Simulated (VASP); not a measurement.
Here is a VASP 6.6.1 calculation.

File INCAR:

```
SYSTEM = GaCo
PREC = Accurate
ENCUT = 520
EDIFF = 1E-7
ISMEAR = 0
SIGMA = 0.15
LREAL = .FALSE.
LASPH = .TRUE.
NELM = 60
ALGO = Fast
ISIF = 2
LWAVE = .FALSE.
LCHARG = .FALSE.
GGA = PS
NBANDS = 18
```

The input KPOINTS:

```
Automatic mesh
0
G
  16 16 16
  0 0 0
```

Contents of POSCAR:

```
GaCo
1.0
    3.1137480000      0.0000000000      0.0000000000
    0.0000000000      3.1137480000      0.0000000000
    0.0000000000      0.0000000000      2.7677760000
Ga Co
1 1
Direct
    0.5000000000      0.5000000000      0.5000000000
    0.0000000000      0.0000000000      0.0000000000
```

Potentials or basis: VASP PAW PBE potentials, release 64 (Ga_d, Co).

The run is started by

```sh
$ cat potpaw_PBE.64/Ga_d/POTCAR potpaw_PBE.64/Co/POTCAR > POTCAR
$ mpirun -np 1 vasp_std > vasp.out
```

Predict the band gap on the k mesh.

zero (bands 11 and 12 overlap by 1.35 eV).

What does it give for the pressure?

-20.8 GPa.

Stress tensor (GPa, compression positive):
```
-24.29   0.00   0.00
  0.00 -24.29   0.00
  0.00   0.00 -13.68
```

Caveat: the cell differs from its parent crystal (strain +0.080 along x and y, -0.040 along z); the cell stands under tension; the PAW data sets were made with another functional, which shifts forces and pressure a little; the run has no spin polarisation. Spin polarisation is off, so any magnetic state and its effect on volume and gap are missing.

Timing: the PBEsol single point behind this (2 atoms in its input) needed 2.9 min on one MPI rank of AMD EPYC 7R13 (Zen 3). The host was shared with other jobs.
